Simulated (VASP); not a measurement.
# Li (Pm-3m) in VASP: further runs

Runs on Li. Level: PBE. Tasks: single point.

Program: VASP 6.6.1. These are calculated values, not measurements. Logs are shortened: lines on timing, memory, paths and dates and some standing lists are left out, and cuts for length are marked.

### Step 1. The cell of the first run

The structure is cubic, space group Pm-3m (No. 221). Conventional cell: a = 2.730 Å, b = 2.730 Å, c = 2.730 Å, α = 90.00°, β = 90.00°, γ = 90.00°. Within 3.6 Å of Li (site symmetry m-3m) lie 6 Li at 2.73 Å.

This isn't the form of Li at room conditions, which is bcc.

### Step 2. Single point, PBE (20.34 Å³/atom)

File INCAR:

```
SYSTEM = Li
PREC     = Accurate       ! precision mode
ENCUT    = 750            ! plane-wave cutoff, eV
EDIFF    = 1E-6           ! SCF threshold, eV
ISMEAR   = -1             ! smearing method
SIGMA    = 0.05           ! smearing width, eV
LREAL    = .FALSE.        ! projectors in reciprocal space
LASPH    = .TRUE.         ! aspherical terms in the spheres
NELM     = 120            ! most SCF steps
ALGO     = Normal         ! electronic algorithm
ISIF     = 2              ! what is computed and relaxed
LWAVE    = .FALSE.        ! write WAVECAR
LCHARG   = .FALSE.        ! write CHGCAR
GGA      = PE             ! functional
NBANDS   = 8              ! bands
GGA_COMPAT= .FALSE.
```

File KPOINTS:

```
Automatic mesh
0
G
  14 14 14
  0 0 0
```

File POSCAR:

```
Li
1.0
    2.7295825788      0.0000000000      0.0000000000
    0.0000000000      2.7295825788      0.0000000000
    0.0000000000      0.0000000000      2.7295825788
Li
1
Direct
    0.0000000000      0.0000000000      0.0000000000
```

Potentials or basis: VASP PAW PBE potentials, release 64 (Li_sv).

The run is started by

```sh
$ cat potpaw_PBE.64/Li_sv/POTCAR > POTCAR
$ mpirun -np 1 vasp_std > vasp.out
```

OUTCAR:

```text
SYSTEM = Li
   PREC = Accurate
   ENCUT = 750
   EDIFF = 1E-6
   ISMEAR = -1
   LREAL = .FALSE.
   LASPH = .TRUE.
   NELM = 120
   ISIF = 2
   GGA = PE

 ion  position               nearest neighbor table
   1  0.000  0.000  0.000-

  LATTYP: Found a simple cubic cell.
 ALAT       =     2.7295825788

  Lattice vectors:

 A1 = (   2.7295825788,   0.0000000000,   0.0000000000)
 A2 = (   0.0000000000,   2.7295825788,   0.0000000000)
 A3 = (   0.0000000000,   0.0000000000,   2.7295825788)

Analysis of symmetry for initial positions (statically):
=====================================================================
 Subroutine PRICEL returns:
 Original cell was already a primitive cell.

 Routine SETGRP: Setting up the symmetry group for a
 simple cubic supercell.

 Subroutine GETGRP returns: Found 48 space group operations
 (whereof 48 operations were pure point group operations)
 out of a pool of 48 trial point group operations.

The static configuration has the point symmetry O_h .

Analysis of symmetry for dynamics (positions and initial velocities):
=====================================================================
 Subroutine PRICEL returns:
 Original cell was already a primitive cell.

 Routine SETGRP: Setting up the symmetry group for a
 simple cubic supercell.

 Subroutine GETGRP returns: Found 48 space group operations
 (whereof 48 operations were pure point group operations)
 out of a pool of 48 trial point group operations.

The dynamic configuration has the point symmetry O_h .

 Subroutine INISYM returns: Found 48 space group operations
 (whereof 48 operations are pure point group operations),
 and found     1 'primitive' translations

----------------------------------------------------------------------------------------

                                     Primitive cell

  volume of cell :      20.3371

  direct lattice vectors                    reciprocal lattice vectors
     2.729582579  0.000000000  0.000000000     0.366356383  0.000000000  0.000000000
     0.000000000  2.729582579  0.000000000     0.000000000  0.366356383  0.000000000
     0.000000000  0.000000000  2.729582579     0.000000000  0.000000000  0.366356383

  length of vectors
     2.729582579  2.729582579  2.729582579     0.366356383  0.366356383  0.366356383

  position of ions in fractional coordinates (direct lattice)
     0.000000000  0.000000000  0.000000000

  ion indices of the primitive-cell ions
   primitive index   ion index
                 1           1

----------------------------------------------------------------------------------------

 KPOINTS: Automatic mesh

Automatic generation of k-mesh.
 Grid dimensions read from file:
 generate k-points for:   14   14   14

 Generating k-lattice:

  Cartesian coordinates                     Fractional coordinates (reciprocal lattice)
     0.026168313  0.000000000  0.000000000     0.071428571  0.000000000  0.000000000
     0.000000000  0.026168313  0.000000000     0.000000000  0.071428571  0.000000000
     0.000000000  0.000000000  0.026168313     0.000000000  0.000000000  0.071428571

  Length of vectors
     0.026168313  0.026168313  0.026168313

  Shift w.r.t. Gamma in fractional coordinates (k-lattice)
     0.000000000  0.000000000  0.000000000

 Subroutine IBZKPT returns following result:
 ===========================================

 Found    120 irreducible k-points:

 Following reciprocal coordinates:
            Coordinates               Weight
  0.000000  0.000000  0.000000      1.000000
  0.071429  0.000000  0.000000      6.000000
  0.142857  0.000000  0.000000      6.000000
  0.214286  0.000000  0.000000      6.000000
  0.285714  0.000000  0.000000      6.000000
  0.357143  0.000000  0.000000      6.000000
[... 16 lines left out ...]
  0.285714  0.214286  0.000000     24.000000
  0.357143  0.214286  0.000000     24.000000
 [... further k-points ...]
   k-points           NKPTS =    120   k-points in BZ     NKDIM =    120   number of bands    NBANDS=      8
   number of dos      NEDOS =    301   number of ions     NIONS =      1
   total plane-waves  NPLWV =  13824
   dimension x,y,z NGX =    24 NGY =   24 NGZ =   24
   dimension x,y,z NGXF=    48 NGYF=   48 NGZF=   48
   ions per type =               1
   NGX,Y,Z   is equivalent  to a cutoff of  14.62, 14.62, 14.62 a.u.
   NGXF,Y,Z  is equivalent  to a cutoff of  29.23, 29.23, 29.23 a.u.
 SYSTEM =  Li
   PREC   = accura    normal or accurate (medium, high low for compatibility)
   ISTART =      0    job   : 0-new  1-cont  2-samecut
   ICHARG =      2    charge: 1-file 2-atom 10-const
   ISPIN  =      1    spin polarized calculation?
   LNONCOLLINEAR =      F non collinear calculations
   LSORBIT =      F    spin-orbit coupling
   LASPH  =      T    aspherical Exc in radial PAW
   ENCUT  =  750.0 eV  55.12 Ry    7.42 a.u.   6.10  6.10  6.10*2*pi/ulx,y,z
   NELM   =    120;   NELMIN=  2; NELMDL= -5     # of ELM steps
   EDIFF  = 0.1E-05   stopping-criterion for ELM
   LREAL  =      F    real-space projection
   EDIFFG = 0.1E-04   stopping-criterion for IOM
   NSW    =      0    number of steps for IOM
   IBRION =     -1    ionic relax: 0-MD 1-quasi-New 2-CG
   NFREE  =      0    steps in history (QN), initial steepest desc. (CG)
   ISIF   =      2    stress and relaxation
   ISYM   =      2    0-nonsym 1-usesym 2-fastsym
   POTIM  = 0.5000    time-step for ionic-motion
   TEBEG  =    0.0;   TEEND  =   0.0 temperature during run
   PSTRESS=    0.0 pullay stress
   NELECT =       3.0000    total number of electrons
   NUPDOWN=      -1.0000    fix difference up-down
   EMIN   =  10.00;   EMAX   =-10.00  energy-range for DOS
   EFERMI =   0.00;   METHOD = LEGACY
   ISMEAR =    -1;   SIGMA  =   0.05  broadening in eV -4-tet -1-fermi 0-gaus
   EFERMI_NEDOS =   21; number of points for ismear=-14 and -15
   IALGO  =     38    algorithm
   IMIX   =      4    mixing-type and parameters
     AMIX     =   0.40;   BMIX     =  1.00
     AMIX_MAG =   1.60;   BMIX_MAG =  1.00
  volume/ion in A,a.u.               =      20.34       137.24
  Fermi-wavevector in a.u.,A,eV,Ry     =   0.865006  1.634624 10.180355  0.748235
  Thomas-Fermi vector in A             =   1.983186
   LORBIT       =      0    0 simple, 1 ext, 2 COOP (PROOUT), +10 PAW based schemes
   GGA     = PE    functional components
   LHFCALC =     F    Hartree Fock is set to
   AEXX    =    0.0000 exact exchange contribution
   IVDW    =     0    specifies the selected vdW correction
   LEPSILON=     F    determine dielectric tensor
   LRPA    =     F    only Hartree local field effects (RPA)
 non-spin polarized calculation
  energy-cutoff  :      750.00
  volume of cell :       20.34
 maximum number of plane-waves:       968
   NGX = 13   NGY = 13   NGZ = 13

 number of electron       3.0000000 magnetization

 Free energy of the ion-electron system (eV)
  ---------------------------------------------------
  ext. energy  EPLUGINS =         0.00000000
  ---------------------------------------------------
  free energy    TOTEN  =        -1.78761401 eV

  energy without entropy =       -1.78469221  energy(sigma->0) =       -1.78615311

 E-fermi :   0.5387     XC(G=0):  -7.0337

 val. band max:        0.4589131354   @ k =   0.4286   0.2143   0.0714
 cond. band min:       0.5944574614   @ k =   0.3571   0.2857   0.1429
 fundamental gap:      0.1355443261
 Fermi energy:         0.5387465586

 k-point     1 :       0.0000    0.0000    0.0000
  band No.  band energies     occupation
      1     -46.1942      2.00000
      2      -2.9178      2.00000
      3      12.5581      0.00000
      4      12.5581      0.00000
      5      12.5581      0.00000
      6      14.9442      0.00000
      7      14.9442      0.00000
      8      21.0951      0.00000

 k-point     2 :       0.0714    0.0000    0.0000
  band No.  band energies     occupation
      1     -46.1931      2.00000
      2      -2.8416      2.00000
      3      11.2067      0.00000
      4      12.6481      0.00000
      5      12.6481      0.00000
      6      15.0450      0.00000
      7      16.4004      0.00000
      8      21.0578      0.00000

 k-point     3 :       0.1429    0.0000    0.0000
  band No.  band energies     occupation
      1     -46.1901      2.00000
      2      -2.6138      2.00000
      3       9.2505      0.00000
      4      12.9152      0.00000
      5      12.9152      0.00000
      6      15.3471      0.00000
      7      18.4840      0.00000
      8      21.1293      0.00000

 k-point     4 :       0.2143    0.0000    0.0000
  band No.  band energies     occupation
      1     -46.1859      2.00000
      2      -2.2386      2.00000
      3       7.3913      0.00000
      4      13.3495      0.00000
      5      13.3495      0.00000
      6      15.8484      0.00000
      7      19.4751      0.00000
      8      22.2946      0.00000

 k-point     5 :       0.2857    0.0000    0.0000
  band No.  band energies     occupation
      1     -46.1811      2.00000
      2      -1.7261      2.00000
      3       5.7092      0.00000
      4      13.9275      0.00000
      5      13.9275      0.00000
      6      16.5435      0.00000
      7      19.3596      0.00000
      8      23.8333      0.00000

 k-point     6 :       0.3571    0.0000    0.0000
  band No.  band energies     occupation
      1     -46.1768      2.00000
      2      -1.1034      2.00000
      3       4.2478      0.00000
      4      14.5936      0.00000
      5      14.5936      0.00000
      6      17.4168      0.00000
      7      19.0765      0.00000
      8      22.1982      0.00000

 k-point     7 :       0.4286    0.0000    0.0000
  band No.  band energies     occupation
      1     -46.1738      2.00000
      2      -0.4625      2.00000
      3       3.1034      0.00000
      4      15.2102      0.00000
      5      15.2102      0.00000
      6      18.4033      0.00000
      7      18.8595      0.00000
      8      20.9949      0.00000
[... 133 lines left out ...]
 k-point    20 :       0.4286    0.1429    0.0000
  band No.  band energies     occupation
      1     -46.1701      2.00000
      2      -0.0913      1.99999
      3       3.2885      0.00000
      4      12.7093      0.00000
      5      15.4637      0.00000
      6      15.5413      0.00000
      7      20.1290      0.00000
      8      21.3900      0.00000

 k-point    21 :       0.5000    0.1429    0.0000
  band No.  band energies     occupation
      1     -46.1690      2.00000
      2       0.2712      1.99056
      3       2.7661      0.00000
      4      13.2570      0.00000
      5      14.8000      0.00000
      6      15.8137      0.00000
      7      20.3293      0.00000
      8      20.9245      0.00000

 k-point    22 :       0.2143    0.2143    0.0000
  band No.  band energies     occupation
      1     -46.1778      2.00000
      2      -1.5306      2.00000
      3       6.9786      0.00000
      4       9.7243      0.00000
      5      14.1298      0.00000
      6      17.4898      0.00000
      7      19.7568      0.00000
      8      23.6909      0.00000

 k-point    23 :       0.2857    0.2143    0.0000
  band No.  band energies     occupation
      1     -46.1731      2.00000
      2      -0.9941      2.00000
      3       5.8922      0.00000
      4       9.7435      0.00000
      5      14.6969      0.00000
      6      16.1688      0.00000
      7      20.0903      0.00000
      8      24.4821      0.00000

 k-point    24 :       0.3571    0.2143    0.0000
  band No.  band energies     occupation
      1     -46.1689      2.00000
      2      -0.3353      2.00000
      3       4.6182      0.00000
      4      10.2994      0.00000
      5      14.7555      0.00000
      6      15.3458      0.00000
      7      20.4385      0.00000
      8      23.0196      0.00000

 [... further k-points ...]

------------------------ aborting loop because EDIFF is reached ----------------------------------------

  FORCE on cell =-STRESS in cart. coord.  units (eV):
  Direction    XX          YY          ZZ          XY          YZ          ZX
  --------------------------------------------------------------------------------------
  -------------------------------------------------------------------------------------
  Total       -0.0095227     -0.0095227     -0.0095227     -0.0000000     -0.0000000      0.0000000
  in kB       -0.7502122     -0.7502122     -0.7502122     -0.0000000     -0.0000000      0.0000000
  external PRESSURE =      -0.7502122 kB  Pullay stress =       0.0000000 kB

 VOLUME and BASIS-vectors are now :
 -----------------------------------------------------------------------------
  energy-cutoff  :      750.00
  volume of cell :       20.34
      direct lattice vectors                 reciprocal lattice vectors
     2.729582579  0.000000000  0.000000000     0.366356383  0.000000000  0.000000000
     0.000000000  2.729582579  0.000000000     0.000000000  0.366356383  0.000000000
     0.000000000  0.000000000  2.729582579     0.000000000  0.000000000  0.366356383

 POSITION                                       TOTAL-FORCE (eV/Angst)
 -----------------------------------------------------------------------------------
      0.00000      0.00000      0.00000         0.000000      0.000000      0.000000
 -----------------------------------------------------------------------------------
    total drift:                                0.000000     -0.000000      0.000000

  FREE ENERGIE OF THE ION-ELECTRON SYSTEM (eV)
  ---------------------------------------------------
  free  energy   TOTEN  =        -1.7876140139 eV

  energy  without entropy=       -1.7846922098  energy(sigma->0) =       -1.78615311
```

Wall time 9.9 s (1 thread of Intel Xeon 8481C, shared host); peak memory 0.14 GiB.

What came out:

```
Free energy            : -1.7876 eV
Pressure               : -0.1 GPa
Band gap on the k mesh : zero (an odd number of electrons rules out a gap without spin polarisation)
```

### Step 3. Single point, PBE

This run uses another cell than the first one, of 8.74 Å³/atom.

File INCAR:

```
ALGO = Normal
EDIFF = 1E-6
ENCUT = 750
GGA = PE
GGA_COMPAT = False
ISIF = 2
ISMEAR = -4
LASPH = True
LCHARG = False
LREAL = False
LWAVE = False
NBANDS = 8
NELM = 120
PREC = Accurate
SIGMA = 0.1
```

File KPOINTS:

```
k-points
0
Gamma
  14 14 14
```

File POSCAR:

```
Li
1.0
    2.0602458888      0.0000000000      0.0000000000
    0.0000000000      2.0602458888      0.0000000000
    0.0000000000      0.0000000000      2.0602458888
Li
1
Direct
    0.0000000000      0.0000000000      0.0000000000
```

Potentials or basis: VASP PAW PBE potentials, release 64 (Li_sv).

The run is started by

```sh
$ cat potpaw_PBE.64/Li_sv/POTCAR > POTCAR
$ mpirun -np 1 vasp_std > vasp.out
```

It took 16 s on 1 thread of Intel Xeon 8481C, shared host; peak memory 0.12 GiB.

The run converged. Its results:

```yaml
Free_energy: -0.9343 eV
Pressure: 41.8 GPa
Band_gap_on_the_k_mesh: zero (an odd number of electrons rules out a gap without spin polarisation)
```

Levels at points of the mesh, in eV from the Fermi level:
| k point | band 1 | band 2 | band 3 | band 4 | band 5 | band 6 |
| --- | --- | --- | --- | --- | --- | --- |
| (0.00, 0.00, 0.00) | -46.39 | -4.04 | 21.07 | 21.07 | 21.07 | 24.59 |
| (0.50, 0.00, 0.00) | -46.07 | -1.91 | 6.37 | 26.65 | 26.65 | 31.44 |
| (0.50, 0.50, 0.00) | -45.81 | 5.27 | 5.27 | 8.84 | 18.49 | 31.29 |
| (0.50, 0.50, 0.50) | -45.58 | 11.85 | 11.85 | 11.85 | 16.85 | 16.85 |

Caveat: the cell stands under pressure; tetrahedron occupations give inexact forces and stress in metals.

The gap in the log of VASP goes by the Fermi energy; the results here count the filled bands.